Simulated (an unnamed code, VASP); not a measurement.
## Two plane-wave programs on CsSnI3

```xyz
5
Lattice="6.2057 0.0000 0.0000 0.0000 6.2057 0.0000 0.0000 0.0000 6.2057" Properties=species:S:1:pos:R:3 pbc="T T T"
Cs    0.0000    0.0000    0.0000
Sn    3.1029    3.1029    3.1029
I     0.0000    3.1029    3.1029
I     3.1029    0.0000    3.1029
I     3.1029    3.1029    0.0000
```

Alike in both runs: task single point; functional PBE; k mesh 4 × 4 × 4; occupations gaussian, width 0.1 eV; no spin polarisation.

|  | VASP | unnamed code |
| --- | --- | --- |
| version | VASP 6.6.1 | unnamed code |
| potentials or method | VASP PAW PBE potentials, release 64 (Cs_sv, Sn_d, I) | scalar-relativistic, plane waves, PAW |
| plane-wave cutoff (eV) | 500 | 420 |
| valence electrons in the cell | 44 | 74 |

```tsv
	VASP	unnamed code	unnamed code less VASP
gap on the k mesh at the Fermi level (eV)	0.30	0.31	+0.006
least direct gap on the mesh (eV)	0.30	0.31	+0.006
pressure (GPa)	0.8	0.8	0.00
```

With one functional, cell and mesh, what is left measures potentials, basis and numerics. VASP's potentials hold 44 valence electrons a cell and the unnamed code's 74, so a difference there can come from the potentials and not from the codes.

Spin-orbit coupling is off throughout.

How long it took:

- unnamed code: 7.4 s of wall time on 1 thread of an Arm Neoverse V1, started by `dft run input.yaml --threads 1 --pin off --max-ram 2048MiB --backend cpu --events-out ev --progress --plain --runs-dir out`.

Each time is that of a single run on a shared host, so it is rough. A run may also have computed things that aren't shown. The unnamed code was a development build. These times show the scale of the cost.
